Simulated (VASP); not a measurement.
# SiGe2N4 (Pm) in VASP: single point with PBE

Aim: the single point of SiGe2N4 with PBE.

All numbers are computed with VASP 6.6.1; they aren't measurements. Logs are shortened: lines on timing, memory, paths and dates and some standing lists are left out, and cuts for length are marked.

### 1 The cell of the first run

It takes space group Pm (No. 6, monoclinic). The conventional cell has a = 7.888 Å, b = 3.021 Å, c = 7.898 Å, α = 90.00°, β = 119.83°, γ = 90.00°. Si (site symmetry m) has 4 N at 1.74 to 1.78 Å within 2.3 Å. Within 2.3 Å of Si (site symmetry m) lie 4 N at 1.74 to 1.77 Å. Ge (site symmetry m) has 4 N at 1.83 to 1.84 Å within 2.4 Å. Within 2.4 Å of Ge (site symmetry m) lie 4 N at 1.82 to 1.86 Å. Within 2.4 Å of Ge (site symmetry m) lie 4 N at 1.81 to 1.82 Å. Within 2.4 Å of Ge (site symmetry m) lie 4 N at 1.80 to 1.83 Å. N (site symmetry m) has 1 Si at 1.74 Å and 2 Ge at 1.82 to 1.84 Å within 2.3 Å. Within 2.3 Å of N (site symmetry m) lie 1 Si at 1.74 Å and 2 Ge at 1.82 to 1.84 Å.

### 2 Single point, PBE

Input file INCAR:

```
SYSTEM = SiGe2N4
PREC = Accurate
ENCUT = 520
EDIFF = 1E-6
ISMEAR = -1
SIGMA = 0.02
LREAL = .FALSE.
LASPH = .TRUE.
NELM = 100
ALGO = Normal
ISIF = 2
LWAVE = .FALSE.
LCHARG = .TRUE.
GGA = PE
LELF = .TRUE.
LVHAR = .TRUE.
NBANDS = 65
```

Input file KPOINTS:

```
regular mesh
0
G
  4 8 4
  0 0 0
```

Input file POSCAR:

```
SiGe2N4
1.0
    7.9139556092      0.0000000000     -0.0059446688
    0.0000000000      3.0210047489      0.0000000000
   -3.9621232799      0.0000000000      6.8328096288
Si Ge N
2 4 8
Direct
    0.5954072664      0.5000000000      0.8310412320
    0.8227032359      0.0000000000      0.2273179959
    0.7641470530      0.0000000000      0.5953006949
    0.2293380957      0.5000000000      0.4053916231
    0.1745406790      0.5000000000      0.7652390701
    0.4092621028      0.0000000000      0.1733423794
    0.3443308382      0.5000000000      0.6732734626
    0.6737948008      0.0000000000      0.3309422204
    0.6968699868      0.5000000000      0.6795582093
    0.6688256144      0.0000000000      0.9701938074
    0.0283890055      0.0000000000      0.6950760288
    0.9581915331      0.5000000000      0.2926534176
    0.3025315299      0.0000000000      0.3315645163
    0.3316682585      0.5000000000      0.0291053423
```

Potentials or basis: VASP PAW PBE potentials, release 64 (Si, Ge_d, N).

Started as:

```sh
$ cat potpaw_PBE.64/Si/POTCAR potpaw_PBE.64/Ge_d/POTCAR potpaw_PBE.64/N/POTCAR > POTCAR
$ mpirun -np 1 vasp_std > vasp.out
```

OUTCAR:

```text
SYSTEM = SiGe2N4
   PREC = Accurate
   ENCUT = 520
   EDIFF = 1E-6
   ISMEAR = -1
   LREAL = .FALSE.
   LASPH = .TRUE.
   NELM = 100
   ISIF = 2
   GGA = PE

 ion  position               nearest neighbor table
   1  0.595  0.500  0.831-   7 1.74   9 1.74  10 1.78  10 1.78   2 3.11   2 3.11
   2  0.823  0.000  0.227-   8 1.74  10 1.77  12 1.77  12 1.77   1 3.11   1 3.11
   3  0.764  0.000  0.595-  11 1.83   9 1.83   9 1.83   8 1.84
   4  0.229  0.500  0.405-  13 1.82  13 1.82   7 1.84  12 1.86
   5  0.175  0.500  0.765-  11 1.81  11 1.81  14 1.81   7 1.82
   6  0.409  0.000  0.173-  14 1.80  14 1.80   8 1.82  13 1.83
   7  0.344  0.500  0.673-   1 1.74   5 1.82   4 1.84
   8  0.674  0.000  0.331-   2 1.74   6 1.82   3 1.84
   9  0.697  0.500  0.680-   1 1.74   3 1.83   3 1.83
  10  0.669  0.000  0.970-   2 1.77   1 1.78   1 1.78
  11  0.028  0.000  0.695-   5 1.81   5 1.81   3 1.83
  12  0.958  0.500  0.293-   2 1.77   2 1.77   4 1.86
  13  0.303  0.000  0.332-   4 1.82   4 1.82   6 1.83
  14  0.332  0.500  0.029-   6 1.80   6 1.80   5 1.81

  LATTYP: Found a simple monoclinic cell.
 ALAT       =     7.8881597309
 B/A-ratio  =     0.3829796622
 C/A-ratio  =     1.0013060930
 COS(beta)  =    -0.4973814861

  Lattice vectors:

 A1 = (   3.9518323293,   0.0000000000,   6.8268649600)
 A2 = (   0.0000000000,  -3.0210047489,   0.0000000000)
 A3 = (   3.9621232799,   0.0000000000,  -6.8328096288)

Analysis of symmetry for initial positions (statically):
=====================================================================
 Subroutine PRICEL returns:
 Original cell was already a primitive cell.

 Routine SETGRP: Setting up the symmetry group for a
 simple monoclinic supercell.

 Subroutine GETGRP returns: Found  2 space group operations
 (whereof  2 operations were pure point group operations)
 out of a pool of  4 trial point group operations.

The static configuration has the point symmetry C_1h.

Analysis of symmetry for dynamics (positions and initial velocities):
=====================================================================
 Subroutine PRICEL returns:
 Original cell was already a primitive cell.

 Routine SETGRP: Setting up the symmetry group for a
 simple monoclinic supercell.

 Subroutine GETGRP returns: Found  2 space group operations
 (whereof  2 operations were pure point group operations)
[... 139 lines left out ...]
   EMIN   =  10.00;   EMAX   =-10.00  energy-range for DOS
   EFERMI =   0.00;   METHOD = LEGACY
   ISMEAR =    -1;   SIGMA  =   0.02  broadening in eV -4-tet -1-fermi 0-gaus
   EFERMI_NEDOS =   21; number of points for ismear=-14 and -15
   IALGO  =     38    algorithm
   IMIX   =      4    mixing-type and parameters
     AMIX     =   0.40;   BMIX     =  1.00
     AMIX_MAG =   1.60;   BMIX_MAG =  1.00
  volume/ion in A,a.u.               =      11.66        78.71
  Fermi-wavevector in a.u.,A,eV,Ry     =   1.408535  2.661745 26.993553  1.983970
  Thomas-Fermi vector in A             =   2.530683
   LORBIT       =      0    0 simple, 1 ext, 2 COOP (PROOUT), +10 PAW based schemes
   GGA     = PE    functional components
   LHFCALC =     F    Hartree Fock is set to
   AEXX    =    0.0000 exact exchange contribution
   IVDW    =     0    specifies the selected vdW correction
   LEPSILON=     F    determine dielectric tensor
   LRPA    =     F    only Hartree local field effects (RPA)
 non-spin polarized calculation
  energy-cutoff  :      520.00
  volume of cell :      163.29
 maximum number of plane-waves:      4429
 NGX is ok and might be reduce to    60
   NGX = 29   NGY = 11   NGZ = 29

 number of electron     103.9999986 magnetization

 Free energy of the ion-electron system (eV)
  ---------------------------------------------------
  ext. energy  EPLUGINS =         0.00000000
  ---------------------------------------------------
  free energy    TOTEN  =      -100.61846963 eV

  energy without entropy =     -100.61846963  energy(sigma->0) =     -100.61846963

 E-fermi :   6.1177     XC(G=0): -10.8626

 val. band max:        5.5999884201   @ k =   0.0000   0.1250   0.0000
 cond. band min:       8.6100877946   @ k =   0.0000   0.0000   0.0000
 fundamental gap:      3.0100993745
 Fermi energy:         6.1177047540

 k-point     1 :       0.0000    0.0000    0.0000
  band No.  band energies     occupation
      1     -18.8828      2.00000
      2     -18.8427      2.00000
      3     -18.7914      2.00000
      4     -18.7599      2.00000
      5     -18.7434      2.00000
      6     -18.7362      2.00000
[... 1597 lines left out ...]
     63      13.1507      0.00000
     64      13.4412      0.00000

 [... further k-points ...]

 [bands above 64 left out]

------------------------ aborting loop because EDIFF is reached ----------------------------------------

  FORCE on cell =-STRESS in cart. coord.  units (eV):
  Direction    XX          YY          ZZ          XY          YZ          ZX
  --------------------------------------------------------------------------------------
  -------------------------------------------------------------------------------------
  Total        5.6447322      5.9763188      5.5737817      0.0000000      0.0000000      0.0017737
  in kB       55.3858460     58.6393578     54.6896834      0.0000000      0.0000000      0.0174033
  external PRESSURE =      56.2382958 kB  Pullay stress =       0.0000000 kB

 VOLUME and BASIS-vectors are now :
 -----------------------------------------------------------------------------
  energy-cutoff  :      520.00
  volume of cell :      163.29
      direct lattice vectors                 reciprocal lattice vectors
     7.913955609  0.000000000 -0.005944669     0.126414124  0.000000000  0.073303424
     0.000000000  3.021004749  0.000000000     0.000000000  0.331015699  0.000000000
    -3.962123280  0.000000000  6.832809629     0.000109983  0.000000000  0.146416455

 POSITION                                       TOTAL-FORCE (eV/Angst)
 -----------------------------------------------------------------------------------
      1.41934      1.51050      5.67481        -0.018972      0.000000      0.073216
      5.61017      0.00000      1.54833         0.042973      0.000000      0.029224
      3.68877      0.00000      4.06303        -0.071339      0.000000      0.003475
      0.20876      1.51050      2.76860         0.009247      0.000000     -0.028118
     -1.65066      1.51050      5.22770        -0.034610      0.000000     -0.040400
      2.55208      0.00000      1.18198         0.005216      0.000000     -0.036151
      0.05743      1.51050      4.59830         0.079509      0.000000      0.045713
      4.02115      0.00000      2.25726         0.096425      0.000000     -0.019084
      2.82250      1.51050      4.63915        -0.095490      0.000000      0.084978
      1.44903      0.00000      6.62517         0.014928      0.000000      0.009930
     -2.52931      0.00000      4.74915        -0.032000      0.000000     -0.045258
      6.42356      1.51050      1.99395        -0.050525      0.000000     -0.028715
      1.08052      0.00000      2.26372         0.046484      0.000000     -0.008767
      2.50949      1.51050      0.19690         0.008155      0.000000     -0.040044
 -----------------------------------------------------------------------------------
    total drift:                               -0.000293      0.000000      0.002115

  FREE ENERGIE OF THE ION-ELECTRON SYSTEM (eV)
  ---------------------------------------------------
  free  energy   TOTEN  =      -100.6184696250 eV

  energy  without entropy=     -100.6184696250  energy(sigma->0) =     -100.61846963
```

Wall time 14 min (1 thread of Intel Xeon 8481C, shared host); peak memory 0.53 GiB.

Results:

| Quantity | Value |
| --- | --- |
| Free energy | -100.6185 eV |
| Pressure | 5.6 GPa |
| Largest force | 0.128 eV/Å |
| Band gap on the k mesh | 3.01 eV (least direct gap 3.04 eV) |

Forces in eV/Å, atoms in the order of the input:
```
Si  -0.019  0.000  0.073
Si   0.043  0.000  0.029
Ge  -0.071  0.000  0.003
Ge   0.009  0.000 -0.028
Ge  -0.035  0.000 -0.040
Ge   0.005  0.000 -0.036
N    0.080  0.000  0.046
N    0.096  0.000 -0.019
N   -0.095  0.000  0.085
N    0.015  0.000  0.010
N   -0.032  0.000 -0.045
N   -0.051  0.000 -0.029
N    0.046  0.000 -0.009
N    0.008  0.000 -0.040
```

Caveat: the cell stands under pressure. A k mesh can miss the band edges.
